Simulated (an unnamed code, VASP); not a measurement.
## Ti: VASP beside the unnamed code

```xyz
10
Lattice="2.9004 0.0000 0.0000 0.0000 4.5910 0.0000 0.0000 0.0000 25.8847" Properties=species:S:1:pos:R:3 pbc="T T T"
Ti    0.0000    3.4432    7.5936
Ti    1.4502    1.1477    8.4062
Ti    1.4502    3.4432    9.9956
Ti    0.0000    1.1477   10.8619
Ti    0.0000    3.4432   12.5190
Ti    1.4502    1.1477   13.3657
Ti    1.4502    3.4432   15.0228
Ti    0.0000    1.1477   15.8891
Ti    0.0000    3.4432   17.4785
Ti    1.4502    1.1477   18.2911
```

Alike in both runs: functional PBEsol; k mesh 12 × 8 × 1; occupations gaussian, width 0.1 eV; no spin polarisation.

The unnamed code relaxed the structure, and its values are those at the end. VASP's run is a single point on that final structure, the one shown.

```csv
,VASP,unnamed code
version,VASP 6.6.1,unnamed code
potentials or method,"VASP PAW PBE potentials, release 64 (Ti_sv)","scalar-relativistic, plane waves, PAW"
plane-wave cutoff (eV),520,420
valence electrons in the cell,120,120
```

|  | VASP | unnamed code | unnamed code less VASP |
| --- | --- | --- | --- |
| gap on the k mesh at the Fermi level (eV) | none | none | - |
| rms of the force components (eV/Å) | 0.009 | 0.005 | -0.0042 |
| work function, face that differs most (eV) | 3.96 | 3.97 | +0.001 |

VASP's potentials were made for PBE, not for PBEsol. A gap of «none» marks a metal or a gap that the smearing closes. The unnamed code's warnings: xc potential rough in thin density.

Cost of the runs:

|  | VASP | unnamed code |
| --- | --- | --- |
| wall time | not given | 6.9 min |
| run on | 1 core | 1 thread |
| processor | Intel Xeon 8259CL | Intel Xeon Platinum 8259CL (Skylake/Cascade Lake) |
| launch command | `mpirun -np 1 vasp_std > vasp.out` | `dft run input.yaml --threads 1 --pin off --max-ram 2560MiB --backend cpu --events-out ev --progress --plain --runs-dir out` |

Each time is that of a single run on a shared host, so it is rough. The unnamed code's time covers its whole relaxation, of 4 steps. The unnamed code was a development build.
